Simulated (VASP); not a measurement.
# Ir (P6_3/mmc) in VASP: single point with LDA

Aim: the single point of Ir with LDA.

Everything below comes from runs of VASP 6.6.1. Logs are shortened: lines on timing, memory, paths and dates and some standing lists are left out, and cuts for length are marked.

### 1 The cell of the first run

Symmetry: P6_3/mmc, No. 194, hexagonal system. The conventional cell has a = 2.529 Å, b = 2.529 Å, c = 4.115 Å, α = 90.00°, β = 90.00°, γ = 120.00°. Within 3.3 Å of Ir (site symmetry -6m2) lie 12 Ir at 2.52 to 2.53 Å.

This isn't the form of Ir at room conditions, which is fcc.

### 2 Single point, LDA

The input, INCAR:

```
ALGO = Normal ; EDIFF = 1E-6
ENCUT = 500 ; GGA = CA
GGA_COMPAT = F ; ISIF = 2
ISMEAR = -1 ; LASPH = T
LCHARG = T ; LELF = T
LREAL = F ; LVHAR = T
LWAVE = F ; NBANDS = 16
NELM = 120 ; PREC = Accurate
SIGMA = 0.08
```

The input, KPOINTS:

```
k-points
0
Gamma
  17 17 10
```

The input, POSCAR:

```
Ir
1.0
    2.5287607092      0.0000000000      0.0000000000
   -1.2643803546      2.1899710143      0.0000000000
    0.0000000000      0.0000000000      4.1154340866
Ir
2
Direct
    0.3333333333      0.6666666667      0.2500000000
    0.6666666667      0.3333333333      0.7500000000
```

Potentials or basis: VASP PAW LDA potentials, release 64 (Ir).

Run with:

```console
$ cat potpaw_LDA.64/Ir/POTCAR > POTCAR
$ mpirun -np 1 vasp_std > vasp.out
```

OUTCAR:

```text
EDIFF = 1E-6
   ENCUT = 500
   GGA = CA
   ISIF = 2
   ISMEAR = -1
   LASPH = T
   LREAL = F
   NELM = 120
   PREC = Accurate

 ion  position               nearest neighbor table
   1  0.333  0.667  0.250-   2 2.52   2 2.52   2 2.52   2 2.52   2 2.52   2 2.52
   2  0.667  0.333  0.750-   1 2.52   1 2.52   1 2.52   1 2.52   1 2.52   1 2.52

  LATTYP: Found a hexagonal cell.
 ALAT       =     2.5287607092
 C/A-ratio  =     1.6274509769

  Lattice vectors:

 A1 = (   2.5287607092,   0.0000000000,   0.0000000000)
 A2 = (  -1.2643803546,   2.1899710143,   0.0000000000)
 A3 = (   0.0000000000,   0.0000000000,   4.1154340866)

Analysis of symmetry for initial positions (statically):
=====================================================================
 Subroutine PRICEL returns:
 Original cell was already a primitive cell.

 Routine SETGRP: Setting up the symmetry group for a
 hexagonal supercell.

 Subroutine GETGRP returns: Found 24 space group operations
 (whereof 12 operations were pure point group operations)
 out of a pool of 24 trial point group operations.

The static configuration has the point symmetry D_3d.
 The point group associated with its full space group is D_6h.

Analysis of symmetry for dynamics (positions and initial velocities):
=====================================================================
 Subroutine PRICEL returns:
 Original cell was already a primitive cell.

 Routine SETGRP: Setting up the symmetry group for a
 hexagonal supercell.

 Subroutine GETGRP returns: Found 24 space group operations
 (whereof 12 operations were pure point group operations)
 out of a pool of 24 trial point group operations.

The dynamic configuration has the point symmetry D_3d.
 The point group associated with its full space group is D_6h.

 Subroutine INISYM returns: Found 24 space group operations
 (whereof 12 operations are pure point group operations),
 and found     1 'primitive' translations

----------------------------------------------------------------------------------------

                                     Primitive cell

  volume of cell :      22.7909

  direct lattice vectors                    reciprocal lattice vectors
     2.528760709  0.000000000  0.000000000     0.395450624  0.228313524  0.000000000
    -1.264380355  2.189971014  0.000000000     0.000000000  0.456627048  0.000000000
     0.000000000  0.000000000  4.115434087     0.000000000  0.000000000  0.242987733

[... 81 lines left out ...]
   ENCUT  =  500.0 eV  36.75 Ry    6.06 a.u.   4.61  4.61  7.50*2*pi/ulx,y,z
   NELM   =    120;   NELMIN=  2; NELMDL= -5     # of ELM steps
   EDIFF  = 0.1E-05   stopping-criterion for ELM
   LREAL  =      F    real-space projection
   EDIFFG = 0.1E-04   stopping-criterion for IOM
   NSW    =      0    number of steps for IOM
   IBRION =     -1    ionic relax: 0-MD 1-quasi-New 2-CG
   NFREE  =      0    steps in history (QN), initial steepest desc. (CG)
   ISIF   =      2    stress and relaxation
   ISYM   =      2    0-nonsym 1-usesym 2-fastsym
   POTIM  = 0.5000    time-step for ionic-motion
   TEBEG  =    0.0;   TEEND  =   0.0 temperature during run
   PSTRESS=    0.0 pullay stress
   NELECT =      18.0000    total number of electrons
   NUPDOWN=      -1.0000    fix difference up-down
   EMIN   =  10.00;   EMAX   =-10.00  energy-range for DOS
   EFERMI =   0.00;   METHOD = LEGACY
   ISMEAR =    -1;   SIGMA  =   0.08  broadening in eV -4-tet -1-fermi 0-gaus
   EFERMI_NEDOS =   21; number of points for ismear=-14 and -15
   IALGO  =     38    algorithm
   IMIX   =      4    mixing-type and parameters
     AMIX     =   0.40;   BMIX     =  1.00
     AMIX_MAG =   1.60;   BMIX_MAG =  1.00
  volume/ion in A,a.u.               =      11.40        76.90
  Fermi-wavevector in a.u.,A,eV,Ry     =   1.513254  2.859635 31.156482  2.289937
  Thomas-Fermi vector in A             =   2.623069
   LORBIT       =      0    0 simple, 1 ext, 2 COOP (PROOUT), +10 PAW based schemes
   GGA     = CA    functional components
   LHFCALC =     F    Hartree Fock is set to
   AEXX    =    0.0000 exact exchange contribution
   IVDW    =     0    specifies the selected vdW correction
   LEPSILON=     F    determine dielectric tensor
   LRPA    =     F    only Hartree local field effects (RPA)
 non-spin polarized calculation
  energy-cutoff  :      500.00
  volume of cell :       22.79
 maximum number of plane-waves:       592
   NGX =  9   NGY =  9   NGZ = 15

 number of electron      18.0000000 magnetization

 Free energy of the ion-electron system (eV)
  ---------------------------------------------------
  ext. energy  EPLUGINS =         0.00000000
  ---------------------------------------------------
  free energy    TOTEN  =       -18.70133958 eV

  energy without entropy =      -18.66796218  energy(sigma->0) =      -18.68465088

 E-fermi :  14.7316     XC(G=0): -15.4142

 val. band max:       14.7311379798   @ k =   0.2353   0.0588   0.4000
 cond. band min:      14.7387502599   @ k =   0.1765   0.1765   0.0000
 fundamental gap:      0.0076122802
 Fermi energy:        14.7316313099

 k-point     1 :       0.0000    0.0000    0.0000
  band No.  band energies     occupation
      1       0.9939      2.00000
      2       3.8667      2.00000
      3       9.1427      2.00000
      4       9.3013      2.00000
      5       9.3013      2.00000
      6      10.2443      2.00000
[... 433 lines left out ...]
      3       6.8153      2.00000
      4       6.8387      2.00000
      5       8.9110      2.00000
      6       9.3553      2.00000
[... 8 lines left out ...]
     15      29.2670      0.00000
     16      31.1609      0.00000

 [... further k-points ...]

------------------------ aborting loop because EDIFF is reached ----------------------------------------

  FORCE on cell =-STRESS in cart. coord.  units (eV):
  Direction    XX          YY          ZZ          XY          YZ          ZX
  --------------------------------------------------------------------------------------
  -------------------------------------------------------------------------------------
  Total       19.4562208     19.4562208     19.4775223      0.0000000     -0.0000000      0.0000000
  in kB     1367.7518703   1367.7518703   1369.2493386      0.0000000     -0.0000000      0.0000000
  external PRESSURE =    1368.2510264 kB  Pullay stress =       0.0000000 kB

 VOLUME and BASIS-vectors are now :
 -----------------------------------------------------------------------------
  energy-cutoff  :      500.00
  volume of cell :       22.79
      direct lattice vectors                 reciprocal lattice vectors
     2.528760709  0.000000000  0.000000000     0.395450624  0.228313524  0.000000000
    -1.264380355  2.189971014  0.000000000     0.000000000  0.456627048  0.000000000
     0.000000000  0.000000000  4.115434087     0.000000000  0.000000000  0.242987733

 POSITION                                       TOTAL-FORCE (eV/Angst)
 -----------------------------------------------------------------------------------
     -0.00000      1.45998      1.02886         0.000000      0.000000      0.000000
      1.26438      0.72999      3.08658        -0.000000      0.000000      0.000000
 -----------------------------------------------------------------------------------
    total drift:                               -0.000000      0.000000     -0.000000

  FREE ENERGIE OF THE ION-ELECTRON SYSTEM (eV)
  ---------------------------------------------------
  free  energy   TOTEN  =       -18.7013395794 eV

  energy  without entropy=      -18.6679621752  energy(sigma->0) =      -18.68465088
```

OSZICAR:

```text
N       E                     dE             d eps       ncg     rms          rms(c)
DAV:   1     0.152398189574E+03    0.15240E+03   -0.84362E+03  6344   0.115E+03
DAV:   2    -0.161233555634E+02   -0.16852E+03   -0.15328E+03  6336   0.326E+02
DAV:   3    -0.196836705298E+02   -0.35603E+01   -0.35243E+01  8744   0.586E+01
DAV:   4    -0.197263664717E+02   -0.42696E-01   -0.42687E-01  7376   0.517E+00
DAV:   5    -0.197275873377E+02   -0.12209E-02   -0.12209E-02  8960   0.909E-01    0.411E+01
DAV:   6    -0.189788493891E+02    0.74874E+00   -0.46641E-01  8176   0.946E+00    0.202E+01
DAV:   7    -0.187139448456E+02    0.26490E+00   -0.27340E-01  8352   0.688E+00    0.184E+00
DAV:   8    -0.187021024522E+02    0.11842E-01   -0.19262E-02  7848   0.177E+00    0.931E-01
DAV:   9    -0.187013314205E+02    0.77103E-03   -0.34106E-04  7704   0.183E-01    0.757E-02
DAV:  10    -0.187013397826E+02   -0.83621E-05   -0.22289E-05  8536   0.388E-02    0.847E-03
DAV:  11    -0.187013395794E+02    0.20323E-06   -0.12592E-06  6024   0.138E-02
   1 F= -.18701340E+02 E0= -.18684651E+02  d E =-.333774E-01
```

stdout:

```text
POSCAR found type information on POSCAR Ir
 POSCAR found :  1 types and       2 ions
 scaLAPACK will be used
 LDA part: xc-table for (Slater(with rela. corr.)+CA(PZ))
 , standard interpolation
 POSCAR, INCAR and KPOINTS ok, starting setup
 FFT: planning ... GRIDC
 FFT: planning ... GRID_SOFT
 FFT: planning ... GRID
 WAVECAR not read
 entering main loop
```

It took 69 s on 1 thread of Intel Xeon 8481C, shared host; peak memory 0.17 GiB.

Results:

```yaml
Free_energy: -18.7013 eV
Pressure: 136.8 GPa
Band_gap_on_the_k_mesh: zero (bands 9 and 10 overlap by 4.68 eV)
```

Caveat: the cell stands under pressure; spin-orbit coupling is left out, which moves the levels of the heavy elements.
